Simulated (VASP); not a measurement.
Input of a VASP 6.6.1 run:

Contents of INCAR:

```
SYSTEM = TePb
ALGO = Normal
EDIFF = 1E-6
ENCUT = 500
GGA = PE
GGA_COMPAT = .False.
ISIF = 2
ISMEAR = 0
LASPH = .True.
LCHARG = .True.
LELF = .True.
LREAL = .False.
LVHAR = .True.
LWAVE = .False.
NBANDS = 17
NELM = 120
PREC = Accurate
SIGMA = 0.02
```

File KPOINTS:

```
k-points
0
Gamma
  10 10 10
  0 0 0
```

POSCAR

```
TePb
1.0
    0.0000000000      3.2310000000      3.2310000000
    3.2310000000      0.0000000000      3.2310000000
    3.2310000000      3.2310000000      0.0000000000
Te Pb
1 1
Direct
    0.5000000000      0.5000000000      0.5000000000
    0.0000000000      0.0000000000      0.0000000000
```

Potentials or basis: VASP PAW PBE potentials, release 64 (Te, Pb_d).

Command:

```bash
$ cat potpaw_PBE.64/Te/POTCAR potpaw_PBE.64/Pb_d/POTCAR > POTCAR
$ mpirun -np 1 vasp_std > vasp.out
```

Estimate the band gap on the k mesh.

0.74 eV.

Predict the pressure.

2.1 GPa.

Caveat: spin-orbit coupling is left out, which moves the levels of the heavy elements. A k mesh can miss the band edges.

Cost: the PBE single point behind this (2 atoms in its input) took 70 s (wall time) on one MPI rank of Intel Xeon 8481C. The host was shared with other jobs, which can slow a run.
